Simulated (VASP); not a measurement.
Input of a VASP 6.6.1 run:

Contents of INCAR:

```
SYSTEM = Ga4N4O
ALGO     = Normal         ! electronic algorithm
DIPOL    = 0.5 0.5 0.366
EDIFF    = 1E-6           ! SCF threshold, eV
EDIFFG   = -0.025         ! ionic threshold
ENCUT    = 520            ! plane-wave cutoff, eV
GGA      = PE             ! functional
IBRION   = 2              ! ionic algorithm
IDIPOL   = 3            
ISIF     = 2              ! what is computed and relaxed
ISMEAR   = 0              ! smearing method
ISPIN    = 2              ! spin polarisation
KPAR     = 4            
LASPH    = .True.         ! aspherical terms in the spheres
LCHARG   = .False.        ! write CHGCAR
LDIPOL   = .True.       
LORBIT   = 11             ! projections on sites
LREAL    = .False.        ! projectors in reciprocal space
LWAVE    = .False.        ! write WAVECAR
MAGMOM   = 0 0 0 0 0 0 0 0 2 ! initial moments
NELM     = 150            ! most SCF steps
NSW      = 36             ! ionic steps
PREC     = Accurate       ! precision mode
SIGMA    = 0.05           ! smearing width, eV
```

File KPOINTS:

```
k-points
0
Gamma
  9 9 1
  0 0 0
```

POSCAR

```
Ga4N4O
1.0
    3.2186527295      0.0000000000      0.0000000000
   -1.6093263648      2.7874350297      0.0000000000
    0.0000000000      0.0000000000     24.0281843518
N Ga O
4 4 1
Selective dynamics
Direct
    0.3333333333      0.6666666667      0.1664711716  F F F
    0.6666666667      0.3333333333      0.2755823724  F F F
    0.3333333333      0.6666666667      0.3877397629  F F F
    0.6666666667      0.3333333333      0.4977426840  F F F
    0.6666666667      0.3333333333      0.1933710436  F F F
    0.3333333333      0.6666666667      0.3024822443  F F F
    0.6666666667      0.3333333333      0.4109598618  F F F
    0.3333333333      0.6666666667      0.5213953817  F F F
    1.0000000000      1.0000000000      0.5337769476  F F T
```

Potentials or basis: VASP PAW PBE potentials, release 64 (N, Ga_d, O).

Launch:

```bash
$ cat potpaw_PBE.64/N/POTCAR potpaw_PBE.64/Ga_d/POTCAR potpaw_PBE.64/O/POTCAR > POTCAR
$ mpirun -np 4 vasp_std > vasp.out
```

**Question.** Predict the site moments.

**Answer.** N +0.41, +0.05, +0.03, +0.26; Ga +0.01, +0.00, -0.00 (each value once); O +0.77 μB.

**Question.** Predict the band gap on the k mesh.

**Answer.** Zero (filled and empty bands overlap).

Final structure:
```yaml
crystal:
  lattice:
    - [3.21865, 0.00000, 0.00000]
    - [-1.60933, 2.78744, 0.00000]
    - [0.00000, 0.00000, 24.02818]
  atoms:
    - { symbol: N, position: [0.33333, 0.66667, 0.16647] }
    - { symbol: N, position: [0.66667, 0.33333, 0.27558] }
    - { symbol: N, position: [0.33333, 0.66667, 0.38774] }
    - { symbol: N, position: [0.66667, 0.33333, 0.49774] }
    - { symbol: Ga, position: [0.66667, 0.33333, 0.19337] }
    - { symbol: Ga, position: [0.33333, 0.66667, 0.30248] }
    - { symbol: Ga, position: [0.66667, 0.33333, 0.41096] }
    - { symbol: Ga, position: [0.33333, 0.66667, 0.52140] }
    - { symbol: O, position: [0.00000, 0.00000, 0.57009] }
```

Time and hardware: the PBE relaxation behind this (9 atoms in its input) needed 29 min (wall time) on 4 MPI ranks of AMD EPYC 9R45 (Zen 5). The host was shared with other jobs.
